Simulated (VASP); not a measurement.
# B8N6O (a cell with a defect) in VASP: notebook

Runs on B8N6O (a cell with a defect). Level: PBEsol. Tasks: single point.

Everything below comes from runs of VASP 6.6.1. Logs are shortened: lines on timing, memory, paths and dates and some standing lists are left out, and cuts for length are marked.

## 1. The cell of the first run

The cell holds a defect, 15 atoms: a = 5.072 Å, b = 4.392 Å, c = 4.199 Å, α = 90.00°, β = 90.00°, γ = 90.00°.

## 2. Single point, PBEsol

INCAR

```
PREC     = Accurate       # precision mode
ENCUT    = 520            # plane-wave cutoff, eV
EDIFF    = 1E-6           # SCF threshold, eV
ISMEAR   = -1             # smearing method
SIGMA    = 0.02           # smearing width, eV
LREAL    = F              # projectors in reciprocal space
LASPH    = T              # aspherical terms in the spheres
NELM     = 120            # most SCF steps
ALGO     = Normal         # electronic algorithm
ISIF     = 2              # what is computed and relaxed
LWAVE    = F              # write WAVECAR
LCHARG   = F              # write CHGCAR
GGA      = PS             # functional
NBANDS   = 43             # bands
GGA_COMPAT= F
```

KPOINTS

```
Automatic mesh
0
Gamma
  2 2 3
```

POSCAR

```
B8N6O
1.0
   -2.5360000000     -4.3924810000      0.0000000000
    3.8040000000     -2.1962400000      0.0000000000
    0.0000000000      0.0000000000      4.1990000000
B N O
8 6 1
Direct
    0.4954579863      0.6576144725      0.0064693975
    0.4705225662      0.3315897024      0.5390454870
    0.2544139746      0.1640651524      0.0261255061
    0.2423269615      0.7797455769      0.5195027387
   -0.0100684517      0.6745608324     -0.0396294356
    0.0995026557      0.4036300565      0.5410166706
    0.7657862900      0.1442844457     -0.0180373899
    0.6815267505      0.8763858673      0.4941778995
    0.5009230627      0.6506101175      0.3701859967
    0.5051656871      0.3242547798      0.8997706597
    0.2503506707      0.1506585964      0.3914279590
    0.2474528762      0.8326967650      0.8939166468
    0.0083764246      0.3380298666      0.8865272684
    0.7386876913      0.8274702905      0.8346149083
   -0.1559238088      1.0138552105      0.2878354370
```

Potentials or basis: VASP PAW PBE potentials, release 64 (B, N, O).

On the command line:

```console
$ cat potpaw_PBE.64/B/POTCAR potpaw_PBE.64/N/POTCAR potpaw_PBE.64/O/POTCAR > POTCAR
$ mpirun -np 1 vasp_std > vasp.out
```

OUTCAR:

```text
PREC = Accurate
   ENCUT = 520
   EDIFF = 1E-6
   ISMEAR = -1
   LREAL = F
   LASPH = T
   NELM = 120
   ISIF = 2
   GGA = PS

 ion  position               nearest neighbor table
   1  0.495  0.658  0.006-   9 1.53  10 1.53  12 1.55  14 1.61
   2  0.471  0.332  0.539-  11 1.50  10 1.53   9 1.58   6 1.91
   3  0.254  0.164  0.026-  11 1.54  10 1.55  12 1.56  13 1.58
   4  0.242  0.780  0.520-   9 1.56  12 1.59  11 1.72   6 1.81
   5  0.990  0.675  0.960-  12 1.51  13 1.51  14 1.53
   6  0.100  0.404  0.541-  11 1.49  13 1.55   4 1.81   2 1.91
   7  0.766  0.144  0.982-  15 1.46  14 1.53  13 1.55  10 1.58
   8  0.682  0.876  0.494-  15 1.34   9 1.45  14 1.47
   9  0.501  0.651  0.370-   8 1.45   1 1.53   4 1.56   2 1.58
  10  0.505  0.324  0.900-   2 1.53   1 1.53   3 1.55   7 1.58
  11  0.250  0.151  0.391-   6 1.49   2 1.50   3 1.54   4 1.72
  12  0.247  0.833  0.894-   5 1.51   1 1.55   3 1.56   4 1.59
  13  0.008  0.338  0.887-   5 1.51   7 1.55   6 1.55   3 1.58
  14  0.739  0.827  0.835-   8 1.47   7 1.53   5 1.53   1 1.61
  15  0.844  0.014  0.288-   8 1.34   7 1.46

  LATTYP: Found a simple orthorhombic cell.
 ALAT       =     4.1990000000
 B/A-ratio  =     1.0460777890
 C/A-ratio  =     1.2079066758

  Lattice vectors:

 A1 = (   0.0000000000,   0.0000000000,  -4.1990000000)
 A2 = (   3.8040000000,  -2.1962400000,   0.0000000000)
 A3 = (  -2.5360000000,  -4.3924810000,   0.0000000000)

Analysis of symmetry for initial positions (statically):
=====================================================================
 Subroutine PRICEL returns:
 Original cell was already a primitive cell.

 Routine SETGRP: Setting up the symmetry group for a
 simple orthorhombic supercell.

 Subroutine GETGRP returns: Found  1 space group operations
 (whereof  1 operations were pure point group operations)
 out of a pool of  8 trial point group operations.

The static configuration has the point symmetry C_1 .

Analysis of symmetry for dynamics (positions and initial velocities):
=====================================================================
 Subroutine PRICEL returns:
 Original cell was already a primitive cell.

 Routine SETGRP: Setting up the symmetry group for a
 simple orthorhombic supercell.

 Subroutine GETGRP returns: Found  1 space group operations
 (whereof  1 operations were pure point group operations)
 out of a pool of  8 trial point group operations.

The dynamic configuration has the point symmetry C_1 .

 Subroutine INISYM returns: Found  1 space group operations
 (whereof  1 operations are pure point group operations),
 and found     1 'primitive' translations

----------------------------------------------------------------------------------------

                                     Primitive cell

  volume of cell :      93.5481

  direct lattice vectors                    reciprocal lattice vectors
    -2.536000000 -4.392481000  0.000000000    -0.098580425 -0.170746337  0.000000000
     3.804000000 -2.196240000  0.000000000     0.197160895 -0.113830892  0.000000000
     0.000000000  0.000000000  4.199000000     0.000000000  0.000000000  0.238151941

  length of vectors
     5.072000132  4.392480636  4.199000000     0.197160878  0.227661789  0.238151941

  position of ions in fractional coordinates (direct lattice)
     0.495457986  0.657614473  0.006469397
     0.470522566  0.331589702  0.539045487
     0.254413975  0.164065152  0.026125506
     0.242326961  0.779745577  0.519502739
     0.989931548  0.674560832  0.960370564
     0.099502656  0.403630056  0.541016671
     0.765786290  0.144284446  0.981962610
     0.681526750  0.876385867  0.494177900
     0.500923063  0.650610118  0.370185997
     0.505165687  0.324254780  0.899770660
     0.250350671  0.150658596  0.391427959
     0.247452876  0.832696765  0.893916647
     0.008376425  0.338029867  0.886527268
     0.738687691  0.827470291  0.834614908
     0.844076191  0.013855210  0.287835437

  ion indices of the primitive-cell ions
   primitive index   ion index
                 1           1
                 2           2
                 3           3
                 4           4
                 5           5
                 6           6
                 7           7
                 8           8
                 9           9
                10          10
                11          11
                12          12
                13          13
                14          14
                15          15

----------------------------------------------------------------------------------------

 KPOINTS: Automatic mesh

Automatic generation of k-mesh.
 Grid dimensions read from file:
 generate k-points for:    2    2    3

 Generating k-lattice:

  Cartesian coordinates                     Fractional coordinates (reciprocal lattice)
    -0.049290212 -0.085373169  0.000000000     0.500000000  0.000000000  0.000000000
[... 41 lines left out ...]
   NELM   =    120;   NELMIN=  2; NELMDL= -5     # of ELM steps
   EDIFF  = 0.1E-05   stopping-criterion for ELM
   LREAL  =      F    real-space projection
   EDIFFG = 0.1E-04   stopping-criterion for IOM
   NSW    =      0    number of steps for IOM
   IBRION =     -1    ionic relax: 0-MD 1-quasi-New 2-CG
   NFREE  =      0    steps in history (QN), initial steepest desc. (CG)
   ISIF   =      2    stress and relaxation
   ISYM   =      2    0-nonsym 1-usesym 2-fastsym
   POTIM  = 0.5000    time-step for ionic-motion
   TEBEG  =    0.0;   TEEND  =   0.0 temperature during run
   PSTRESS=    0.0 pullay stress
   NELECT =      60.0000    total number of electrons
   NUPDOWN=      -1.0000    fix difference up-down
   EMIN   =  10.00;   EMAX   =-10.00  energy-range for DOS
   EFERMI =   0.00;   METHOD = LEGACY
   ISMEAR =    -1;   SIGMA  =   0.02  broadening in eV -4-tet -1-fermi 0-gaus
   EFERMI_NEDOS =   21; number of points for ismear=-14 and -15
   IALGO  =     38    algorithm
   IMIX   =      4    mixing-type and parameters
     AMIX     =   0.40;   BMIX     =  1.00
     AMIX_MAG =   1.60;   BMIX_MAG =  1.00
  volume/ion in A,a.u.               =       6.24        42.09
  Fermi-wavevector in a.u.,A,eV,Ry     =   1.411823  2.667959 27.119733  1.993244
  Thomas-Fermi vector in A             =   2.533635
   LORBIT       =      0    0 simple, 1 ext, 2 COOP (PROOUT), +10 PAW based schemes
   GGA     = PS    functional components
   LHFCALC =     F    Hartree Fock is set to
   AEXX    =    0.0000 exact exchange contribution
   IVDW    =     0    specifies the selected vdW correction
   LEPSILON=     F    determine dielectric tensor
   LRPA    =     F    only Hartree local field effects (RPA)
 non-spin polarized calculation
  energy-cutoff  :      520.00
  volume of cell :       93.55
 maximum number of plane-waves:      2540
 NGX is ok and might be reduce to    40

 number of electron      59.9999996 magnetization

 Free energy of the ion-electron system (eV)
  ---------------------------------------------------
  ext. energy  EPLUGINS =         0.00000000
  ---------------------------------------------------
  free energy    TOTEN  =      -124.27077704 eV

  energy without entropy =     -124.27077704  energy(sigma->0) =     -124.27077704

 E-fermi :   9.2150     XC(G=0): -12.6594

 val. band max:        8.7842207963   @ k =   0.0000   0.5000   0.0000
 cond. band min:       9.6384890344   @ k =   0.0000   0.5000   0.0000
 fundamental gap:      0.8542682381
 Fermi energy:         9.2150294752

 k-point     1 :       0.0000    0.0000    0.0000
  band No.  band energies     occupation
      1     -14.5682      2.00000
      2     -12.4506      2.00000
      3     -10.2823      2.00000
      4     -10.0577      2.00000
      5      -9.3797      2.00000
      6      -8.6561      2.00000
[... 349 lines left out ...]
     41      17.2166      0.00000
     42      17.4183      0.00000
 [bands above 42 left out]

------------------------ aborting loop because EDIFF is reached ----------------------------------------

  FORCE on cell =-STRESS in cart. coord.  units (eV):
  Direction    XX          YY          ZZ          XY          YZ          ZX
  --------------------------------------------------------------------------------------
  -------------------------------------------------------------------------------------
  Total       -5.0904391     16.6330872     15.3983580      4.4412857     -6.3964619      5.6329979
  in kB      -87.1828055    284.8711436    263.7242157     76.0649023   -109.5507650     96.4750882
  external PRESSURE =     153.8041846 kB  Pullay stress =       0.0000000 kB

 VOLUME and BASIS-vectors are now :
 -----------------------------------------------------------------------------
  energy-cutoff  :      520.00
  volume of cell :       93.55
      direct lattice vectors                 reciprocal lattice vectors
    -2.536000000 -4.392481000  0.000000000    -0.098580425 -0.170746337  0.000000000
     3.804000000 -2.196240000  0.000000000     0.197160895 -0.113830892  0.000000000
     0.000000000  0.000000000  4.199000000     0.000000000  0.000000000  0.238151941

 POSITION                                       TOTAL-FORCE (eV/Angst)
 -----------------------------------------------------------------------------------
      1.24508     -3.62057      0.02717        -0.134875     -0.069306      0.021693
      0.06812     -2.79501      2.26345         0.696020      0.315022      0.247280
     -0.02109     -1.47783      0.10970        -0.094938      0.039800     -0.061546
      2.35161     -2.77692      2.18139        -0.100819     -0.047008     -0.074076
      0.05556     -5.82975      4.03260        -0.553202     -0.035161     -0.387367
      1.28307     -1.32353      2.27173        -0.026423     -0.051590     -0.304622
     -1.39318     -3.68058      4.12326        -0.002120     -0.082487      0.150997
      1.60542     -4.91835      2.07505        -0.455927      0.138581      0.271850
      1.20458     -3.62919      1.55441        -0.199715     -0.061837     -0.039988
     -0.04764     -2.93107      3.77814        -0.115737     -0.011012      0.025029
     -0.06178     -1.43054      1.64361        -0.232971      0.054967     -0.158142
      2.54004     -2.91573      3.75356        -0.142208     -0.061325      0.008426
      1.26462     -0.77919      3.72253        -0.226535      0.000995     -0.239984
      1.27438     -5.06199      3.50455        -0.208007     -0.034632      0.206705
     -2.08787     -3.73802      1.20862         1.797458     -0.095007      0.333746
 -----------------------------------------------------------------------------------
    total drift:                               -0.000003     -0.000118     -0.000152

  FREE ENERGIE OF THE ION-ELECTRON SYSTEM (eV)
  ---------------------------------------------------
  free  energy   TOTEN  =      -124.2707770405 eV

  energy  without entropy=     -124.2707770404  energy(sigma->0) =     -124.27077704
```

It took 56 s on 1 thread of Intel Xeon 8481C, shared host; peak memory 0.2 GiB.

Results:

- Free energy: -124.2708 eV
- Pressure: 15.4 GPa
- Largest force: 1.831 eV/Å
- Band gap on the k mesh: 0.85 eV

Forces on the atoms (eV/Å):
```
B   -0.135 -0.069  0.022
B    0.696  0.315  0.247
B   -0.095  0.040 -0.062
B   -0.101 -0.047 -0.074
B   -0.553 -0.035 -0.387
B   -0.026 -0.052 -0.305
B   -0.002 -0.082  0.151
B   -0.456  0.139  0.272
N   -0.200 -0.062 -0.040
N   -0.116 -0.011  0.025
N   -0.233  0.055 -0.158
N   -0.142 -0.061  0.008
N   -0.227  0.001 -0.240
N   -0.208 -0.035  0.207
O    1.797 -0.095  0.334
```

Stress tensor (GPa, compression positive):
```
 -8.72   7.61   9.65
  7.61  28.49 -10.96
  9.65 -10.96  26.37
```

Caveat: the k points lie up to 0.72 Å⁻¹ apart; the PAW data sets were made with another functional, which shifts forces and pressure a little.

## 3. Single point, PBEsol

INCAR

```
ALGO     = Normal         # electronic algorithm
EDIFF    = 1E-6           # SCF threshold, eV
ENCUT    = 520            # plane-wave cutoff, eV
GGA      = PS             # functional
GGA_COMPAT= False        
ISIF     = 2              # what is computed and relaxed
ISMEAR   = -1             # smearing method
LASPH    = True           # aspherical terms in the spheres
LCHARG   = True           # write CHGCAR
LELF     = True           # ELF
LREAL    = False          # projectors in reciprocal space
LVHAR    = True         
LWAVE    = False          # write WAVECAR
NBANDS   = 43             # bands
NELM     = 120            # most SCF steps
PREC     = Accurate       # precision mode
SIGMA    = 0.02           # smearing width, eV
```

KPOINTS

```
k-points
0
Gamma
  2 2 3
```

POSCAR

```
B8N6O
1.0
   -2.5360000000     -4.3924810000      0.0000000000
    3.8040000000     -2.1962400000      0.0000000000
    0.0000000000      0.0000000000      4.1990000000
B N O
8 6 1
Direct
    0.4994613124      0.6629594059      0.0018012326
    0.4897905724      0.3165923807      0.4949202567
    0.2454265685      0.1701796423      0.0093095437
    0.2515088539      0.7882829621      0.5364129417
   -0.0102697833      0.6672426882      0.0039146154
    0.0665330695      0.4579663021      0.5135699039
    0.7465601325      0.1643859484     -0.0202404690
    0.7478376374      0.8101144331      0.4807816362
    0.5096189899      0.6476373028      0.3722825912
    0.4980098934      0.3291145530      0.8682960863
    0.2346543003      0.1744768158      0.3770937854
    0.2504886317      0.8366600881      0.9035418389
   -0.0038973536      0.3464855431      0.8762373168
    0.7510200884      0.8321977799      0.8597877497
   -0.2767424436      1.1290378048      0.3472909703
```

Potentials or basis: VASP PAW PBE potentials, release 64 (B, N, O).

On the command line:

```console
$ cat potpaw_PBE.64/B/POTCAR potpaw_PBE.64/N/POTCAR potpaw_PBE.64/O/POTCAR > POTCAR
$ mpirun -np 1 vasp_std > vasp.out
```

Wall time 41 s (1 thread of Intel Xeon 8481C, shared host); peak memory 0.2 GiB.

It converged, with:

| Quantity | Value |
| --- | --- |
| Free energy | -127.0431 eV |
| Pressure | -1.6 GPa |
| Largest force | 0.071 eV/Å |
| Band gap on the k mesh | 1.62 eV |

Forces in eV/Å, atoms in the order of the input:
```
B   -0.005 -0.007 -0.004
B    0.007 -0.027  0.020
B    0.009  0.001 -0.011
B    0.022  0.008 -0.032
B    0.009 -0.019  0.037
B    0.015  0.022 -0.003
B    0.000 -0.027 -0.019
B   -0.064 -0.028  0.017
N    0.006  0.010 -0.001
N    0.013  0.007 -0.004
N   -0.021  0.037  0.019
N    0.000  0.006  0.007
N   -0.016  0.007 -0.012
N    0.003  0.016 -0.013
O    0.022 -0.009 -0.001
```

Stress tensor (GPa, compression positive):
```
-15.99   8.56   0.78
  8.56  16.12 -18.29
  0.78 -18.29  -4.85
```

Levels at points of the mesh, in eV from the valence-band top:
| k point | band 26 | band 27 | band 28 | band 29 | band 30 | band 31 | band 32 | band 33 | band 34 | band 35 |
| --- | --- | --- | --- | --- | --- | --- | --- | --- | --- | --- |
| (0.00, 0.00, 0.00) | -4.21 | -3.85 | -3.41 | -2.78 | -0.32 | 2.10 | 3.06 | 3.57 | 4.67 | 4.96 |
| (0.50, 0.00, 0.00) | -4.88 | -3.71 | -3.56 | -3.10 | -1.38 | 1.83 | 2.70 | 3.15 | 4.38 | 5.85 |
| (0.00, 0.50, 0.00) | -4.79 | -4.17 | -3.62 | -3.31 | -0.28 | 1.92 | 2.76 | 3.99 | 4.59 | 5.14 |
| (0.50, 0.50, 0.00) | -4.76 | -4.63 | -4.20 | -3.51 | -1.17 | 1.64 | 2.73 | 4.13 | 5.29 | 5.74 |

Caveat: the k points lie up to 0.72 Å⁻¹ apart; the PAW data sets were made with another functional, which shifts forces and pressure a little.

## 4. Single point, PBEsol

INCAR

```
SYSTEM = B8N6O
PREC     = Accurate       ! precision mode
ENCUT    = 520            ! plane-wave cutoff, eV
EDIFF    = 1E-6           ! SCF threshold, eV
ISMEAR   = -1             ! smearing method
SIGMA    = 0.02           ! smearing width, eV
LREAL    = .FALSE.        ! projectors in reciprocal space
LASPH    = .TRUE.         ! aspherical terms in the spheres
NELM     = 120            ! most SCF steps
ALGO     = Normal         ! electronic algorithm
ISIF     = 2              ! what is computed and relaxed
LWAVE    = .FALSE.        ! write WAVECAR
LCHARG   = .FALSE.        ! write CHGCAR
GGA      = PS             ! functional
NBANDS   = 43             ! bands
GGA_COMPAT= .FALSE.
```

KPOINTS

```
Automatic mesh
0
G
  2 2 3
  0 0 0
```

POSCAR

```
B8N6O
1.0
   -2.5360000000     -4.3924810000      0.0000000000
    3.8040000000     -2.1962400000      0.0000000000
    0.0000000000      0.0000000000      4.1990000000
B N O
8 6 1
Direct
    0.4922768658      0.6577119168      0.0049395094
    0.5102731376      0.2983248362      0.5220552513
    0.2564552866      0.1641473730      0.0309816623
    0.2386089700      0.7806636036      0.5233622291
   -0.0238347807      0.6997258139     -0.0127854251
    0.0973741776      0.3991106505      0.5596944511
    0.7642344602      0.1414333835     -0.0304041438
    0.6798725216      0.8993797883      0.4808366278
    0.4952909907      0.6522915227      0.3717892355
    0.5057007767      0.3236995714      0.8998725887
    0.2488491226      0.1552143467      0.4009159324
    0.2447665927      0.8331204204      0.8938552036
    0.0052001847      0.3435714165      0.9036939748
    0.7331273730      0.8311614138      0.8221621815
   -0.1064439659      0.9079545485      0.2659557037
```

On the command line:

```console
$ cat potpaw_PBE.64/B/POTCAR potpaw_PBE.64/N/POTCAR potpaw_PBE.64/O/POTCAR > POTCAR
$ mpirun -np 1 vasp_std > vasp.out
```

Run time: 36 s. Hardware: 1 thread of Intel Xeon 8481C, shared host; peak memory 0.2 GiB.

Results (log left out):

| Quantity | Value |
| --- | --- |
| Free energy | -124.0949 eV |
| Pressure | 11.2 GPa |
| Largest force | 0.066 eV/Å |
| Band gap on the k mesh | 1.30 eV |

Forces on the atoms (eV/Å):
```
B    0.000 -0.014 -0.014
B   -0.007 -0.041 -0.012
B    0.001  0.009  0.004
B    0.043  0.021 -0.018
B   -0.063  0.004 -0.013
B    0.040  0.007 -0.012
B    0.027 -0.024  0.039
B    0.035  0.026  0.050
N   -0.036  0.014  0.002
N   -0.002 -0.005 -0.010
N   -0.041  0.026 -0.009
N    0.005 -0.007 -0.003
N    0.014  0.002  0.015
N    0.002  0.033 -0.005
O   -0.018 -0.052 -0.014
```

Stress tensor (GPa, compression positive):
```
-16.42  13.95  -2.37
 13.95  26.69 -14.82
 -2.37 -14.82  23.28
```

Levels at points of the mesh, in eV from the valence-band top:
```csv
k point,band 26,band 27,band 28,band 29,band 30,band 31,band 32,band 33,band 34,band 35
"(0.00, 0.00, 0.00)",-2.59,-2.55,-1.81,-1.20,-1.05,2.64,3.99,4.63,5.31,6.14
"(0.50, 0.00, 0.00)",-3.13,-3.00,-2.49,-0.57,0.00,1.30,4.15,4.43,5.18,6.07
"(0.00, 0.50, 0.00)",-3.26,-2.64,-1.74,-1.18,-0.76,2.79,3.56,4.50,5.25,5.43
"(0.50, 0.50, 0.00)",-3.42,-3.08,-1.99,-1.07,-0.25,2.04,3.68,5.31,5.34,5.82
```

Caveat: the k points lie up to 0.72 Å⁻¹ apart; the PAW data sets were made with another functional, which shifts forces and pressure a little.

## 5. Overview

| cell | gap on the mesh (eV) | pressure (GPa) | largest force (eV/Å) |
| --- | --- | --- | --- |
| as given, atomic positions A | 0.85 | 15.4 | 1.83 |
| as given, atomic positions B | 1.62 | -1.6 | 0.07 |
| as given, atomic positions C | 1.30 | 11.2 | 0.07 |

Alike in all rows: task single point; level PBEsol; potentials or basis VASP PAW PBE potentials, release 64 (B, N, O); no spin polarisation; k mesh 2 × 2 × 3; cutoff (eV) 520; smearing fermi-dirac 0.02 eV.

Caveats: all runs use coarse meshes; the PAW data sets were made with another functional, which shifts forces and pressure a little.

Total energies depend on the potentials used, so only differences within one code and one set of settings carry meaning.
